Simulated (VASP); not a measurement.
# Re (Pm-3m) in VASP: further runs

Re is run at these levels: PBE; tasks: relaxation of cell and atoms, single point.

All numbers are computed with VASP 6.6.1; they aren't measurements. Logs are shortened: lines on timing, memory, paths and dates and some standing lists are left out, and cuts for length are marked.

## 1. The cell of the first run

Symmetry: Pm-3m, No. 221, cubic system. Conventional cell: a = 2.689 Å, b = 2.689 Å, c = 2.689 Å, α = 90.00°, β = 90.00°, γ = 90.00°. Within 3.5 Å of Re (site symmetry m-3m) lie 6 Re at 2.69 Å.

This isn't the form of Re at room conditions, which is hcp.

## 2. Relaxation of cell and atoms, PBE

INCAR reads:

```
SYSTEM = Re
PREC = Accurate
ENCUT = 600
EDIFF = 1E-7
ISMEAR = -1
SIGMA = 0.08
LREAL = .False.
LASPH = .True.
NELM = 80
ALGO = Normal
ISIF = 3
LWAVE = .False.
LCHARG = .False.
GGA = PE
IBRION = 2
NSW = 100
EDIFFG = -0.005
```

KPOINTS reads:

```
regular mesh
0
Gamma
  12 12 12
  0 0 0
```

POSCAR reads:

```
Re
1.0
    2.6893993020      0.0000000000      0.0000000000
    0.0000000000      2.6893993020      0.0000000000
    0.0000000000      0.0000000000      2.6893993020
Re
1
Direct
    0.0000000000      0.0000000000      0.0000000000
```

Potentials or basis: VASP PAW PBE potentials, release 64 (Re).

Launch:

```console
$ cat potpaw_PBE.64/Re/POTCAR > POTCAR
$ mpirun -np 1 vasp_std > vasp.out
```

OUTCAR:

```text
SYSTEM = Re
   PREC = Accurate
   ENCUT = 600
   EDIFF = 1E-7
   ISMEAR = -1
   LREAL = .False.
   LASPH = .True.
   NELM = 80
   ISIF = 3
   GGA = PE
   IBRION = 2
   NSW = 100
   EDIFFG = -0.005

 ion  position               nearest neighbor table
   1  0.000  0.000  0.000-

  LATTYP: Found a simple cubic cell.
 ALAT       =     2.6893993020

  Lattice vectors:

 A1 = (   2.6893993020,   0.0000000000,   0.0000000000)
 A2 = (   0.0000000000,   2.6893993020,   0.0000000000)
 A3 = (   0.0000000000,   0.0000000000,   2.6893993020)

Analysis of symmetry for initial positions (statically):
=====================================================================
 Subroutine PRICEL returns:
 Original cell was already a primitive cell.

 Routine SETGRP: Setting up the symmetry group for a
 simple cubic supercell.

 Subroutine GETGRP returns: Found 48 space group operations
 (whereof 48 operations were pure point group operations)
 out of a pool of 48 trial point group operations.

The static configuration has the point symmetry O_h .

Analysis of symmetry for dynamics (positions and initial velocities):
=====================================================================
 Subroutine PRICEL returns:
 Original cell was already a primitive cell.

 Routine SETGRP: Setting up the symmetry group for a
 simple cubic supercell.

 Subroutine GETGRP returns: Found 48 space group operations
 (whereof 48 operations were pure point group operations)
 out of a pool of 48 trial point group operations.

The dynamic configuration has the point symmetry O_h .

 Subroutine INISYM returns: Found 48 space group operations
 (whereof 48 operations are pure point group operations),
 and found     1 'primitive' translations

----------------------------------------------------------------------------------------

                                     Primitive cell

  volume of cell :      19.4521

  direct lattice vectors                    reciprocal lattice vectors
     2.689399302  0.000000000  0.000000000     0.371830244  0.000000000  0.000000000
     0.000000000  2.689399302  0.000000000     0.000000000  0.371830244  0.000000000
     0.000000000  0.000000000  2.689399302     0.000000000  0.000000000  0.371830244

  length of vectors
     2.689399302  2.689399302  2.689399302     0.371830244  0.371830244  0.371830244

  position of ions in fractional coordinates (direct lattice)
     0.000000000  0.000000000  0.000000000

  ion indices of the primitive-cell ions
   primitive index   ion index
                 1           1

----------------------------------------------------------------------------------------

 KPOINTS: regular mesh

Automatic generation of k-mesh.
 Grid dimensions read from file:
 generate k-points for:   12   12   12

 Generating k-lattice:

  Cartesian coordinates                     Fractional coordinates (reciprocal lattice)
     0.030985854  0.000000000  0.000000000     0.083333333  0.000000000  0.000000000
     0.000000000  0.030985854  0.000000000     0.000000000  0.083333333  0.000000000
     0.000000000  0.000000000  0.030985854     0.000000000  0.000000000  0.083333333

  Length of vectors
     0.030985854  0.030985854  0.030985854

  Shift w.r.t. Gamma in fractional coordinates (k-lattice)
     0.000000000  0.000000000  0.000000000

 Subroutine IBZKPT returns following result:
 ===========================================

 Found     84 irreducible k-points:

 Following reciprocal coordinates:
            Coordinates               Weight
  0.000000  0.000000  0.000000      1.000000
  0.083333  0.000000  0.000000      6.000000
  0.166667  0.000000  0.000000      6.000000
  0.250000  0.000000  0.000000      6.000000
  0.333333  0.000000  0.000000      6.000000
  0.416667  0.000000  0.000000      6.000000
[... 16 lines left out ...]
  0.333333  0.333333  0.000000     12.000000
  0.416667  0.333333  0.000000     24.000000
 [... further k-points ...]
   k-points           NKPTS =     84   k-points in BZ     NKDIM =     84   number of bands    NBANDS=      7
   number of dos      NEDOS =    301   number of ions     NIONS =      1
   total plane-waves  NPLWV =  13824
   dimension x,y,z NGX =    24 NGY =   24 NGZ =   24
   dimension x,y,z NGXF=    48 NGYF=   48 NGZF=   48
   ions per type =               1
   NGX,Y,Z   is equivalent  to a cutoff of  14.84, 14.84, 14.84 a.u.
   NGXF,Y,Z  is equivalent  to a cutoff of  29.67, 29.67, 29.67 a.u.
 SYSTEM =  Re
   PREC   = accura    normal or accurate (medium, high low for compatibility)
   ISTART =      0    job   : 0-new  1-cont  2-samecut
   ICHARG =      2    charge: 1-file 2-atom 10-const
   ISPIN  =      1    spin polarized calculation?
   LNONCOLLINEAR =      F non collinear calculations
   LSORBIT =      F    spin-orbit coupling
   LASPH  =      T    aspherical Exc in radial PAW
   ENCUT  =  600.0 eV  44.10 Ry    6.64 a.u.   5.37  5.37  5.37*2*pi/ulx,y,z
   NELM   =     80;   NELMIN=  2; NELMDL= -5     # of ELM steps
   EDIFF  = 0.1E-06   stopping-criterion for ELM
   LREAL  =      F    real-space projection
   EDIFFG = -.5E-02   stopping-criterion for IOM
   NSW    =    100    number of steps for IOM
   IBRION =      2    ionic relax: 0-MD 1-quasi-New 2-CG
   NFREE  =      1    steps in history (QN), initial steepest desc. (CG)
   ISIF   =      3    stress and relaxation
   ISYM   =      2    0-nonsym 1-usesym 2-fastsym
   POTIM  = 0.5000    time-step for ionic-motion
   TEBEG  =    0.0;   TEEND  =   0.0 temperature during run
   PSTRESS=    0.0 pullay stress
   NELECT =       7.0000    total number of electrons
   NUPDOWN=      -1.0000    fix difference up-down
   EMIN   =  10.00;   EMAX   =-10.00  energy-range for DOS
   EFERMI =   0.00;   METHOD = LEGACY
   ISMEAR =    -1;   SIGMA  =   0.08  broadening in eV -4-tet -1-fermi 0-gaus
   EFERMI_NEDOS =   21; number of points for ismear=-14 and -15
   IALGO  =     38    algorithm
   IMIX   =      4    mixing-type and parameters
     AMIX     =   0.40;   BMIX     =  1.00
     AMIX_MAG =   1.60;   BMIX_MAG =  1.00
  volume/ion in A,a.u.               =      19.45       131.27
  Fermi-wavevector in a.u.,A,eV,Ry     =   1.164445  2.200482 18.448569  1.355932
  Thomas-Fermi vector in A             =   2.300983
   LORBIT       =      0    0 simple, 1 ext, 2 COOP (PROOUT), +10 PAW based schemes
   GGA     = PE    functional components
   LHFCALC =     F    Hartree Fock is set to
   AEXX    =    0.0000 exact exchange contribution
   IVDW    =     0    specifies the selected vdW correction
   LEPSILON=     F    determine dielectric tensor
   LRPA    =     F    only Hartree local field effects (RPA)
 conjugate gradient relaxation of ions
 non-spin polarized calculation
  energy-cutoff  :      600.00
  volume of cell :       19.45
 maximum number of plane-waves:       672
 NGX is ok and might be reduce to    24
   NGX = 11   NGY = 11   NGZ = 11

--------------------------------------- Ionic step        1  -------------------------------------------

 number of electron       7.0000001 magnetization

 Free energy of the ion-electron system (eV)
  ---------------------------------------------------
  ext. energy  EPLUGINS =         0.00000000
  ---------------------------------------------------
  free energy    TOTEN  =       -10.85845645 eV

  energy without entropy =      -10.82701244  energy(sigma->0) =      -10.84273444

------------------------ aborting loop because EDIFF is reached ----------------------------------------

  FORCE on cell =-STRESS in cart. coord.  units (eV):
  Direction    XX          YY          ZZ          XY          YZ          ZX
  --------------------------------------------------------------------------------------
  -------------------------------------------------------------------------------------
  Total       -3.0692860     -3.0692860     -3.0692860     -0.0000000      0.0000000      0.0000000
  in kB     -252.8029187   -252.8029187   -252.8029187     -0.0000000      0.0000000      0.0000000
  external PRESSURE =    -252.8029187 kB  Pullay stress =       0.0000000 kB
[... 20 lines left out ...]
  energy  without entropy=      -10.8270124353  energy(sigma->0) =      -10.84273444

--------------------------------------- Ionic step        2  -------------------------------------------

 number of electron       7.0000000 magnetization

 E-fermi :  11.3783     XC(G=0): -14.7011

 val. band max:       11.3579070212   @ k =   0.3333   0.3333   0.2500
 cond. band min:      11.4605174770   @ k =   0.4167   0.1667   0.0000
 fundamental gap:      0.1026104558
 Fermi energy:        11.3782599205

 k-point     1 :       0.0000    0.0000    0.0000
  band No.  band energies     occupation
      1      -0.3229      2.00000
      2       3.0060      2.00000
      3       3.0060      2.00000
      4      17.1862      0.00000
      5      17.1862      0.00000
      6      17.1862      0.00000
      7      30.0471      0.00000
[... 332 lines left out ...]
  energy  without entropy=      -11.0367856293  energy(sigma->0) =      -11.05074143

--------------------------------------- Ionic step        5  -------------------------------------------

 number of electron       7.0000001 magnetization

 Free energy of the ion-electron system (eV)
  ---------------------------------------------------
  ext. energy  EPLUGINS =         0.00000000
  ---------------------------------------------------
  free energy    TOTEN  =       -11.06532235 eV

  energy without entropy =      -11.03753247  energy(sigma->0) =      -11.05142741

 E-fermi :   6.6381     XC(G=0): -12.7472

 val. band max:        6.6150071449   @ k =   0.4167   0.4167   0.0833
 cond. band min:       6.6469048472   @ k =   0.5000   0.4167   0.0833
 fundamental gap:      0.0318977023
 Fermi energy:         6.6380930447

 k-point     1 :       0.0000    0.0000    0.0000
  band No.  band energies     occupation
      1      -2.5400      2.00000
      2       1.3301      2.00000
      3       1.3301      2.00000
      4      10.1417      0.00000
      5      10.1417      0.00000
      6      10.1417      0.00000
      7      21.9683      0.00000
[... 258 lines left out ...]
  FREE ENERGIE OF THE ION-ELECTRON SYSTEM (eV)
  ---------------------------------------------------
  free  energy   TOTEN  =       -11.0653223455 eV

  energy  without entropy=      -11.0375324720  energy(sigma->0) =      -11.05142741

 reached required accuracy - stopping structural energy minimisation
```

It took 37 s on 1 thread of Intel Xeon 8259CL, shared host; peak memory 0.16 GiB.

What came out:

* Free energy: -11.0653 eV
* Relaxed volume: 17.12 Å³/atom
* Relaxed cell: a = 2.577 Å, b = 2.577 Å, c = 2.577 Å, α = 90.00°, β = 90.00°, γ = 90.00°
* Space group after relaxing (to 0.1 Å): Pm-3m (No. 221)
* Pressure after relaxing: 0.0 GPa
* Band gap on the k mesh: zero (an odd number of electrons rules out a gap without spin polarisation)

Final structure:
```cif
data_structure
_symmetry_space_group_name_H-M 'P 1'
_symmetry_Int_Tables_number 1
_cell_length_a 2.5772
_cell_length_b 2.5772
_cell_length_c 2.5772
_cell_angle_alpha 90.000
_cell_angle_beta 90.000
_cell_angle_gamma 90.000
_cell_volume 17.12
loop_
_atom_site_label
_atom_site_type_symbol
_atom_site_fract_x
_atom_site_fract_y
_atom_site_fract_z
_atom_site_occupancy
Re1 Re 0.00000 0.00000 0.00000 1
```

Caveat: spin-orbit coupling is left out, which moves the levels of the heavy elements.

## 3. Single point, PBE, non-collinear spin, zero start, spin-orbit coupling

This run uses another cell than the first one, of 17.18 Å³/atom.

INCAR reads:

```
  PREC = Accurate
  ENCUT = 520
  EDIFF = 1E-7
  ISMEAR = -1
  SIGMA = 0.08
  LREAL = F
  LASPH = T
  NELM = 150
  ALGO = Normal
  ISIF = 2
  LWAVE = F
  LCHARG = F
  MAGMOM = 0 0 0
  LORBIT = 11
  LSORBIT = T
  GGA_COMPAT = F
  LORBMOM = T
  LMAXMIX = 4
  GGA = PE
  NBANDS = 18
```

KPOINTS reads:

```
Automatic mesh
0
Gamma
  12 12 12
```

POSCAR reads:

```
Re
1.0
    2.5803325610      0.0000000000      0.0000000000
    0.0000000000      2.5803325610      0.0000000000
    0.0000000000      0.0000000000      2.5803325610
Re
1
Direct
    0.0000000000      0.0000000000      0.0000000000
```

Potentials or basis: VASP PAW PBE potentials, release 64 (Re).

Launch:

```console
$ cat potpaw_PBE.64/Re/POTCAR > POTCAR
$ mpirun -np 1 vasp_ncl > vasp.out
```

It took 62 s on 1 thread of Intel Xeon 8259CL, shared host; peak memory 0.18 GiB.

It converged, with:

- Free energy: -11.3919 eV
- Pressure: -0.3 GPa
- Net moment: 0.00 μB per cell
- Valence electrons inside the program's atomic spheres: Re 6.04

Moments on the atoms (μB; x, y, z):
```
Re  0.00 0.00 0.00
```
